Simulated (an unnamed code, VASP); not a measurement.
## CdF2 in VASP and in the unnamed code

The input INCAR:

```
SYSTEM = CdF2
ALGO = Normal ; EDIFF = 1E-6
EDIFFG = -0.01 ; ENCUT = 600
GGA = RP ; IBRION = 2
ISIF = 3 ; ISMEAR = -1
LASPH = .True. ; LCHARG = .False.
LREAL = .False. ; LWAVE = .False.
NELM = 100 ; NSW = 60
PREC = Accurate ; SIGMA = 0.05
```

The input KPOINTS:

```
k-points
0
Gamma
  9 9 9
  0 0 0
```

POSCAR

```
CdF2
1.0
    0.0000000000      2.6940000000      2.6940000000
    2.6940000000      0.0000000000      2.6940000000
    2.6940000000      2.6940000000      0.0000000000
Cd F
1 2
Direct
    0.0000000000      0.0000000000      0.0000000000
    0.7500000000      0.7500000000      0.7500000000
    0.2500000000      0.2500000000      0.2500000000
```

Contents of input.yaml:

```yaml
crystal:
  lattice:
    - [0.0, 2.694, 2.694]
    - [2.694, 0.0, 2.694]
    - [2.694, 2.694, 0.0]
  atoms:
    - { symbol: Cd, position: [0.0, 0.0, 0.0] }
    - { symbol: F, position: [0.75, 0.75, 0.75] }
    - { symbol: F, position: [0.25, 0.25, 0.25] }
hamiltonian:
  xc: rpbe
  pseudopotentials: { kind: paw }
kpoints:
  mp_grid: { grid: [9, 9, 9] }
scf:
  occupations: { method: fermi_dirac, width: 0.05 }
output:
  forces: true
  stress: true
  write_density: true
  write_potential: true
  elf: true
  volumetric_format: npy
relax:
  f_tol: 0.01
  max_steps: 40
  cell: { stress_tol: 0.05 }
```

Alike in both runs: task relaxation of cell and atoms; functional RPBE; k mesh 9 × 9 × 9; occupations fermi-dirac, width 0.05 eV; no spin polarisation.

|  | VASP | unnamed code |
| --- | --- | --- |
| version | VASP 6.6.1 | unnamed code |
| potentials or method | VASP PAW PBE potentials, release 64 (Cd, F) | unnamed-code PAW |
| plane-wave cutoff (eV) | 600 | 420 |
| valence electrons in the cell | 26 | 34 |

```csv
,VASP,unnamed code,unnamed code less VASP
"gap on the k mesh at the Fermi level, each at its own relaxed structure (eV)",2.92,2.96,+0.042
relaxed volume (Å³/atom),14.48,14.43,-0.055
relaxed length of the cell vector where the two differ most in proportion (Å),3.946,3.941,-0.0050
```

VASP's potentials were made for PBE, not for RPBE. VASP's potentials hold 26 valence electrons a cell and the unnamed code's 34, so a difference there can come from the potentials and not from the codes.

Noted on the unnamed code's run: odd divisions of the mesh miss points on the zone boundary, where band edges often lie, so the gap on the mesh can be too wide; the plane-wave basis is chosen anew once the cell has moved, so the energies of steps on either side of that aren't comparable.

Run times:

- unnamed code: 2.2 s of wall time on 2 threads of an AMD EPYC 9R45 (Zen 5), started by `dft run input.yaml --threads 2 --pin off --max-ram 5632MiB --backend cpu --events-out ev --progress --plain --runs-dir out`.

Each time is that of a single run on a shared host, so it is rough. The unnamed code's time covers its whole relaxation, of 7 steps. The unnamed code was a development build.
